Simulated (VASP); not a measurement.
Set up this calculation in VASP 6.6.1, as the native input.

```
Task                   : single point
Functional             : LDA
Potentials or basis    : VASP PAW LDA potentials, release 64 (Cs_sv, Cl)
Cutoff                 : 500 eV
k mesh                 : 6 × 6 × 6
Occupations            : gaussian, width 0.01 eV
Spin                   : non-collinear spin, zero start, spin-orbit coupling
Starting moments       : [[0.0, 0.0, 0.0], [0.0, 0.0, 0.0]] μB
Dipole correction      : no
Further INCAR settings : ALGO = Normal; EDIFF = 1e-06; NBANDS = 28
```

The structure of CsCl lies in POSCAR:

```
CsCl
1.0
    3.9692272329      0.0000000000      0.0000000000
    0.0000000000      3.9692272329      0.0000000000
    0.0000000000      0.0000000000      3.9692272329
Cs Cl
1 1
Direct
   -0.0025193821     -0.0025193821     -0.0025193821
    0.5000000000      0.5000000000      0.5000000000
```

This cell differs from its parent crystal: -0.01, -0.01] A.

The input as run:

INCAR

```
  PREC = Accurate
  ENCUT = 500
  EDIFF = 1E-6
  ISMEAR = 0
  SIGMA = 0.01
  LREAL = False
  LASPH = True
  NELM = 200
  ALGO = Normal
  ISIF = 2
  LWAVE = False
  LCHARG = False
  MAGMOM = 0 0 0 0 0 0
  LORBIT = 11
  LSORBIT = True
  GGA_COMPAT = False
  LORBMOM = True
  GGA = CA
  NBANDS = 28
```

KPOINTS

```
regular mesh
0
Gamma
  6 6 6
```

Potentials or basis: VASP PAW LDA potentials, release 64 (Cs_sv, Cl).

Launch:

```sh
$ cat potpaw_LDA.64/Cs_sv/POTCAR potpaw_LDA.64/Cl/POTCAR > POTCAR
$ mpirun -np 1 vasp_ncl > vasp.out
```

It gave:

* Pressure: 0.1 GPa
* Largest force: 0.023 eV/Å
* Net moment: 0.00 μB per cell
* Valence electrons inside the program's atomic spheres: Cs 6.56; Cl 5.12

Caveat: the cell differs from its parent crystal (-0.01, -0.01] A).

Run time: 100 s on 1 thread of Intel(R) Xeon(R) 6975P-C (Granite Rapids), on a shared host, peak memory 0.31 GiB.
